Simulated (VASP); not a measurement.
# CdTe (F-43m) in VASP: notebook

CdTe is run at these levels: RPBE; tasks: single point, relaxation of cell and atoms.

All numbers are computed with VASP 6.6.1; they aren't measurements. Logs are shortened: lines on timing, memory, paths and dates and some standing lists are left out, and cuts for length are marked.

## Step 1: The cell of the first run

It takes space group F-43m (No. 216, cubic). Conventional cell: a = 6.720 Å, b = 6.720 Å, c = 6.720 Å, α = 90.00°, β = 90.00°, γ = 90.00°. Cd (site symmetry -43m) has 4 Te at 2.91 Å within 3.8 Å. Within 3.8 Å of Te (site symmetry -43m) lie 4 Cd at 2.91 Å.

## Step 2: Single point, RPBE

Contents of INCAR:

```
ALGO = Normal
EDIFF = 1E-6
ENCUT = 500
GGA = RP
GGA_COMPAT = False
ISIF = 2
ISMEAR = 0
LASPH = True
LCHARG = False
LREAL = False
LWAVE = False
NBANDS = 16
NELM = 120
PREC = Accurate
SIGMA = 0.02
```

Contents of KPOINTS:

```
k-points
0
Gamma
  10 10 10
```

Contents of POSCAR:

```
CdTe
1.0
    0.0000000000      3.3599995590      3.3599995590
    3.3599995590      0.0000000000      3.3599995590
    3.3599995590      3.3599995590      0.0000000000
Cd Te
1 1
Direct
    0.0000000000      0.0000000000      0.0000000000
    0.7500000000      0.7500000000      0.7500000000
```

Potentials or basis: VASP PAW PBE potentials, release 64 (Cd, Te).

On the command line:

```console
$ cat potpaw_PBE.64/Cd/POTCAR potpaw_PBE.64/Te/POTCAR > POTCAR
$ mpirun -np 1 vasp_std > vasp.out
```

OUTCAR:

```text
EDIFF = 1E-6
   ENCUT = 500
   GGA = RP
   ISIF = 2
   ISMEAR = 0
   LASPH = True
   LREAL = False
   NELM = 120
   PREC = Accurate

 ion  position               nearest neighbor table
   1  0.000  0.000  0.000-   2 2.91   2 2.91   2 2.91   2 2.91
   2  0.750  0.750  0.750-   1 2.91   1 2.91   1 2.91   1 2.91

  LATTYP: Found a face centered cubic cell.
 ALAT       =     6.7199991180

  Lattice vectors:

 A1 = (   0.0000000000,   3.3599995590,   3.3599995590)
 A2 = (   3.3599995590,   0.0000000000,   3.3599995590)
 A3 = (   3.3599995590,   3.3599995590,   0.0000000000)

Analysis of symmetry for initial positions (statically):
=====================================================================
 Subroutine PRICEL returns:
 Original cell was already a primitive cell.

 Routine SETGRP: Setting up the symmetry group for a
 face centered cubic supercell.

 Subroutine GETGRP returns: Found 24 space group operations
 (whereof 24 operations were pure point group operations)
 out of a pool of 48 trial point group operations.

The static configuration has the point symmetry T_d .

Analysis of symmetry for dynamics (positions and initial velocities):
=====================================================================
 Subroutine PRICEL returns:
 Original cell was already a primitive cell.

 Routine SETGRP: Setting up the symmetry group for a
 face centered cubic supercell.

 Subroutine GETGRP returns: Found 24 space group operations
 (whereof 24 operations were pure point group operations)
 out of a pool of 48 trial point group operations.

The dynamic configuration has the point symmetry T_d .

 Subroutine INISYM returns: Found 24 space group operations
 (whereof 24 operations are pure point group operations),
 and found     1 'primitive' translations

----------------------------------------------------------------------------------------

                                     Primitive cell

  volume of cell :      75.8661

  direct lattice vectors                    reciprocal lattice vectors
     0.000000000  3.359999559  3.359999559    -0.148809543  0.148809543  0.148809543
     3.359999559  0.000000000  3.359999559     0.148809543 -0.148809543  0.148809543
     3.359999559  3.359999559  0.000000000     0.148809543  0.148809543 -0.148809543

  length of vectors
     4.751756946  4.751756946  4.751756946     0.257745690  0.257745690  0.257745690

[... 79 lines left out ...]
   NELM   =    120;   NELMIN=  2; NELMDL= -5     # of ELM steps
   EDIFF  = 0.1E-05   stopping-criterion for ELM
   LREAL  =      F    real-space projection
   EDIFFG = 0.1E-04   stopping-criterion for IOM
   NSW    =      0    number of steps for IOM
   IBRION =     -1    ionic relax: 0-MD 1-quasi-New 2-CG
   NFREE  =      0    steps in history (QN), initial steepest desc. (CG)
   ISIF   =      2    stress and relaxation
   ISYM   =      2    0-nonsym 1-usesym 2-fastsym
   POTIM  = 0.5000    time-step for ionic-motion
   TEBEG  =    0.0;   TEEND  =   0.0 temperature during run
   PSTRESS=    0.0 pullay stress
   NELECT =      18.0000    total number of electrons
   NUPDOWN=      -1.0000    fix difference up-down
   EMIN   =  10.00;   EMAX   =-10.00  energy-range for DOS
   EFERMI =   0.00;   METHOD = LEGACY
   ISMEAR =     0;   SIGMA  =   0.02  broadening in eV -4-tet -1-fermi 0-gaus
   EFERMI_NEDOS =   21; number of points for ismear=-14 and -15
   IALGO  =     38    algorithm
   IMIX   =      4    mixing-type and parameters
     AMIX     =   0.40;   BMIX     =  1.00
     AMIX_MAG =   1.60;   BMIX_MAG =  1.00
  volume/ion in A,a.u.               =      37.93       255.98
  Fermi-wavevector in a.u.,A,eV,Ry     =   1.013483  1.915205 13.975193  1.027148
  Thomas-Fermi vector in A             =   2.146654
   LORBIT       =      0    0 simple, 1 ext, 2 COOP (PROOUT), +10 PAW based schemes
   GGA     = RP    functional components
   LHFCALC =     F    Hartree Fock is set to
   AEXX    =    0.0000 exact exchange contribution
   IVDW    =     0    specifies the selected vdW correction
   LEPSILON=     F    determine dielectric tensor
   LRPA    =     F    only Hartree local field effects (RPA)
 non-spin polarized calculation
 Gauss-broadening in eV      SIGMA  =   0.02
  energy-cutoff  :      500.00
  volume of cell :       75.87
 maximum number of plane-waves:      1964
   NGX = 17   NGY = 17   NGZ = 17

 number of electron      17.9999994 magnetization

 Free energy of the ion-electron system (eV)
  ---------------------------------------------------
  ext. energy  EPLUGINS =         0.00000000
  ---------------------------------------------------
  free energy    TOTEN  =        -4.19408085 eV

  energy without entropy =       -4.19408085  energy(sigma->0) =       -4.19408085

 E-fermi :   1.6571     XC(G=0):  -7.8738

 val. band max:        1.5431731166   @ k =   0.0000   0.0000   0.0000
 cond. band min:       2.1402637954   @ k =   0.0000   0.0000   0.0000
 fundamental gap:      0.5970906788
 Fermi energy:         1.6570559312

 k-point     1 :       0.0000    0.0000    0.0000
  band No.  band energies     occupation
      1      -9.0238      2.00000
      2      -6.4395      2.00000
      3      -6.4395      2.00000
      4      -6.4395      2.00000
      5      -6.2533      2.00000
      6      -6.2533      2.00000
[... 433 lines left out ...]
      3      -6.3526      2.00000
      4      -6.2998      2.00000
      5      -6.2367      2.00000
      6      -6.0265      2.00000
[... 8 lines left out ...]
     15      11.8109      0.00000
     16      12.9199      0.00000

 [... further k-points ...]

------------------------ aborting loop because EDIFF is reached ----------------------------------------

  FORCE on cell =-STRESS in cart. coord.  units (eV):
  Direction    XX          YY          ZZ          XY          YZ          ZX
  --------------------------------------------------------------------------------------
  -------------------------------------------------------------------------------------
  Total        0.0363772      0.0363772      0.0363772      0.0000000      0.0000000     -0.0000000
  in kB        0.7682307      0.7682307      0.7682307      0.0000000      0.0000000     -0.0000000
  external PRESSURE =       0.7682307 kB  Pullay stress =       0.0000000 kB

 VOLUME and BASIS-vectors are now :
 -----------------------------------------------------------------------------
  energy-cutoff  :      500.00
  volume of cell :       75.87
      direct lattice vectors                 reciprocal lattice vectors
     0.000000000  3.359999559  3.359999559    -0.148809543  0.148809543  0.148809543
     3.359999559  0.000000000  3.359999559     0.148809543 -0.148809543  0.148809543
     3.359999559  3.359999559  0.000000000     0.148809543  0.148809543 -0.148809543

 POSITION                                       TOTAL-FORCE (eV/Angst)
 -----------------------------------------------------------------------------------
      0.00000      0.00000      0.00000         0.000000      0.000000      0.000000
      5.04000      5.04000      5.04000        -0.000000     -0.000000     -0.000000
 -----------------------------------------------------------------------------------
    total drift:                               -0.000000     -0.000000     -0.000000

  FREE ENERGIE OF THE ION-ELECTRON SYSTEM (eV)
  ---------------------------------------------------
  free  energy   TOTEN  =        -4.1940808490 eV

  energy  without entropy=       -4.1940808490  energy(sigma->0) =       -4.19408085
```

stdout:

```text
POSCAR found type information on POSCAR CdTe
 POSCAR found :  2 types and       2 ions
 scaLAPACK will be used
 -----------------------------------------------------------------------------
|                                                                             |
|                                                                             |
|     You enforced a specific xc type in the INCAR file but a different       |
|     I HOPE YOU KNOW WHAT YOU ARE DOING!                                     |
|                                                                             |
 -----------------------------------------------------------------------------

 LDA part: xc-table for (Slater+PW92), standard interpolation
 POSCAR, INCAR and KPOINTS ok, starting setup
 FFT: planning ... GRIDC
 FFT: planning ... GRID_SOFT
 FFT: planning ... GRID
 WAVECAR not read
 entering main loop
```

Run time: 82 s. Hardware: 1 thread of Intel Xeon 8481C, shared host; peak memory 0.23 GiB.

What came out:

```yaml
Free_energy: -4.1941 eV
Pressure: 0.1 GPa
Band_gap_on_the_k_mesh: 0.60 eV
```

Levels at points of the mesh, in eV from the valence-band top:
```csv
k point,band 6,band 7,band 8,band 9,band 10,band 11,band 12,band 13
"(0.00, 0.00, 0.00)",-7.80,0.00,0.00,0.00,0.60,4.72,4.72,4.72
"(0.50, 0.00, 0.00)",-7.52,-3.79,-0.62,-0.62,1.82,5.29,5.29,7.15
"(0.50, 0.50, 0.00)",-7.41,-3.76,-1.50,-1.50,2.75,3.00,8.49,8.67
```

Caveat: semilocal functionals underestimate gaps, and a narrow one can read as zero; the PAW data sets were made with another functional, which shifts forces and pressure a little; spin-orbit coupling is left out, which moves the levels of the heavy elements.

## Step 3: Relaxation of cell and atoms, RPBE

This run uses another cell than the first one, of 35.36 Å³/atom.

Contents of INCAR:

```
PREC     = Accurate       # precision mode
ENCUT    = 500            # plane-wave cutoff, eV
EDIFF    = 1E-7           # SCF threshold, eV
ISMEAR   = 0              # smearing method
SIGMA    = 0.02           # smearing width, eV
LREAL    = False          # projectors in reciprocal space
LASPH    = True           # aspherical terms in the spheres
NELM     = 120            # most SCF steps
ALGO     = Normal         # electronic algorithm
ISIF     = 3              # what is computed and relaxed
LWAVE    = False          # write WAVECAR
LCHARG   = False          # write CHGCAR
GGA      = RP             # functional
IBRION   = 2              # ionic algorithm
NSW      = 100            # ionic steps
EDIFFG   = -0.002         # ionic threshold
GGA_COMPAT= False        
NELMIN   = 4
```

Contents of KPOINTS:

```
regular mesh
0
Gamma
  8 8 8
```

Contents of POSCAR:

```
CdTe
1.0
    0.0000000000      3.2821135600      3.2821135600
    3.2821135600      0.0000000000      3.2821135600
    3.2821135600      3.2821135600      0.0000000000
Cd Te
1 1
Direct
    0.0000000000      0.0000000000      0.0000000000
    0.7500000000      0.7500000000      0.7500000000
```

Potentials or basis: VASP PAW PBE potentials, release 64 (Cd, Te).

On the command line:

```console
$ cat potpaw_PBE.64/Cd/POTCAR potpaw_PBE.64/Te/POTCAR > POTCAR
$ mpirun -np 1 vasp_std > vasp.out
```

It took 3.1 min on 1 thread of Intel Xeon (Emerald Rapids), shared host; peak memory 0.23 GiB.

The run converged. Its results:

- Free energy: -4.1929 eV
- Relaxed volume: 37.97 Å³/atom
- Relaxed cell: a = 4.753 Å, b = 4.753 Å, c = 4.753 Å, α = 60.00°, β = 60.00°, γ = 60.00°
- Space group after relaxing (to 0.1 Å): F-43m (No. 216)
- Energy gained by relaxing: 19.9 meV/atom
- Ionic steps: 3
- Pressure after relaxing: 0.0 GPa
- Band gap on the k mesh: 0.59 eV

Step by step:
```tsv
step	energy change (eV)	largest force (eV/Å)	pressure (GPa)	volume (Å³)
1	0.0000	0.0000	2.61	70.71
2	-0.0390	0.0000	-0.32	76.76
3	-0.0398	0.0000	0.01	75.94
```

Final structure:
```cif
data_structure
_symmetry_space_group_name_H-M 'P 1'
_symmetry_Int_Tables_number 1
_cell_length_a 4.7532
_cell_length_b 4.7532
_cell_length_c 4.7532
_cell_angle_alpha 60.000
_cell_angle_beta 60.000
_cell_angle_gamma 60.000
_cell_volume 75.94
loop_
_atom_site_label
_atom_site_type_symbol
_atom_site_fract_x
_atom_site_fract_y
_atom_site_fract_z
_atom_site_occupancy
Cd1 Cd 0.00000 0.00000 0.00000 1
Te1 Te 0.75000 0.75000 0.75000 1
```

Levels at points of the mesh, in eV from the valence-band top:
```tsv
k point	band 7	band 8	band 9	band 10	band 11	band 12
(0.00, 0.00, 0.00)	0.00	0.00	0.00	0.59	4.72	4.72
(0.50, 0.00, 0.00)	-3.79	-0.62	-0.62	1.82	5.29	5.29
(0.50, 0.50, 0.00)	-3.76	-1.50	-1.50	2.75	3.01	8.48
```

Caveat: semilocal functionals underestimate gaps, and a narrow one can read as zero; the PAW data sets were made with another functional, which shifts forces and pressure a little; spin-orbit coupling is left out, which moves the levels of the heavy elements.

## Step 4: Single point, RPBE

Contents of INCAR:

```
  PREC = Accurate
  ENCUT = 500
  EDIFF = 1E-6
  ISMEAR = 0
  SIGMA = 0.02
  LREAL = False
  LASPH = True
  NELM = 120
  ALGO = Normal
  ISIF = 2
  LWAVE = False
  LCHARG = False
  GGA = RP
  NBANDS = 16
  GGA_COMPAT = False
```

Contents of KPOINTS:

```
Automatic mesh
0
Gamma
  8 8 8
```

Contents of POSCAR:

```
CdTe
1.0
    0.0000000000      3.3599995590      3.3599995590
    3.3599995590      0.0000000000      3.3599995590
    3.3599995590      3.3599995590      0.0000000000
Cd Te
1 1
Direct
    0.0000000000      0.0000000000      0.0000000000
    0.7500000000      0.7500000000      0.7500000000
```

On the command line:

```console
$ cat potpaw_PBE.64/Cd/POTCAR potpaw_PBE.64/Te/POTCAR > POTCAR
$ mpirun -np 1 vasp_std > vasp.out
```

Wall time 34 s (1 thread of AMD EPYC (Zen 3), shared host); peak memory 0.19 GiB.

Results (log left out):

| Property | Result |
| --- | --- |
| Free energy | -4.1935 eV |
| Pressure | 0.1 GPa |
| Band gap on the k mesh | 0.60 eV |

Levels at points of the mesh, in eV from the valence-band top:
```tsv
k point	band 6	band 7	band 8	band 9	band 10	band 11	band 12	band 13
(0.00, 0.00, 0.00)	-7.80	0.00	0.00	0.00	0.60	4.72	4.72	4.72
(0.50, 0.00, 0.00)	-7.52	-3.79	-0.62	-0.62	1.82	5.29	5.29	7.15
(0.50, 0.50, 0.00)	-7.41	-3.76	-1.50	-1.50	2.75	3.00	8.49	8.67
```

Caveat: semilocal functionals underestimate gaps, and a narrow one can read as zero; the PAW data sets were made with another functional, which shifts forces and pressure a little; spin-orbit coupling is left out, which moves the levels of the heavy elements.

## Step 5: The runs side by side

```csv
task,cell,k mesh,gap on the mesh (eV),pressure (GPa)
single point,"a = 4.752 Å, angles 60.0°, 2 atoms",10 × 10 × 10,0.60,0.1
relaxation of cell and atoms,"relaxed from a = 4.642 Å, angles 60.0°, 2 atoms",8 × 8 × 8,0.59,0.0
single point,"a = 4.752 Å, angles 60.0°, 2 atoms",8 × 8 × 8,0.60,0.1
```

Alike in all rows: level RPBE; potentials or basis VASP PAW PBE potentials, release 64 (Cd, Te); no spin polarisation; cutoff (eV) 500; smearing gaussian 0.02 eV.

Caveats: semilocal functionals underestimate gaps, and a narrow one can read as zero; the PAW data sets were made with another functional, which shifts forces and pressure a little; spin-orbit coupling is left out, which moves the levels of the heavy elements.

Total energies depend on the potentials used, so only differences within one code and one set of settings carry meaning.
